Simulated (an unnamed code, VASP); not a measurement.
ScSb2P3 in VASP and in the unnamed code

```
CELL_PARAMETERS angstrom
5.17628 0.00000 0.00000
-2.58814 4.48279 0.00000
0.00000 0.00000 5.54028
ATOMIC_POSITIONS crystal
Sc 0.00000 0.00000 0.19424
Sb 0.66667 0.33333 0.50197
Sb 0.33333 0.66667 0.50197
P 0.00000 0.50000 0.99061
P 0.50000 0.00000 0.99061
P 0.50000 0.50000 0.99061
```

Change from the starting cell: species swapped into the NaSn2Pd3 type (P6mm, No. 183).

Alike in both runs: functional PBE; k mesh 6 × 6 × 4; occupations gaussian, width 0.1 eV; no spin polarisation.

The unnamed code relaxed the structure, and its values are those at the end. VASP's run is a single point on that final structure, the one shown.

|  | VASP | unnamed code |
| --- | --- | --- |
| version | VASP 6.6.1 | unnamed code |
| potentials or method | VASP PAW PBE potentials, release 64 (Sc_sv, Sb, P) | scalar-relativistic, plane waves, PAW |
| plane-wave cutoff (eV) | 520 | 420 |
| valence electrons in the cell | 36 | 56 |

VASP gave:

```
gap on the k mesh at the Fermi level (eV) : none
pressure (GPa)                            : 0.1
rms of the force components (eV/Å)        : 0.004
```

What did the unnamed code give for the same quantities?

gap on the k mesh at the Fermi level (eV): none; pressure (GPa): 0.2; rms of the force components (eV/Å): 0.003.

A gap of «none» marks a metal or a gap that the smearing closes. VASP's potentials hold 36 valence electrons a cell and the unnamed code's 56, so a difference there can come from the potentials and not from the codes.

Neither program's run includes spin-orbit coupling.

Cost of the runs:

- unnamed code: 66 s of wall time on 1 thread of an AMD EPYC 7R43 (Zen 3), started by `dft run input.yaml --threads 1 --pin off --max-ram 2560MiB --backend cpu --events-out ev --progress --plain --runs-dir out`.

Each run was timed once on a shared host, so it is rough. The unnamed code's time covers its whole relaxation, of 9 steps. The unnamed code was a development build.
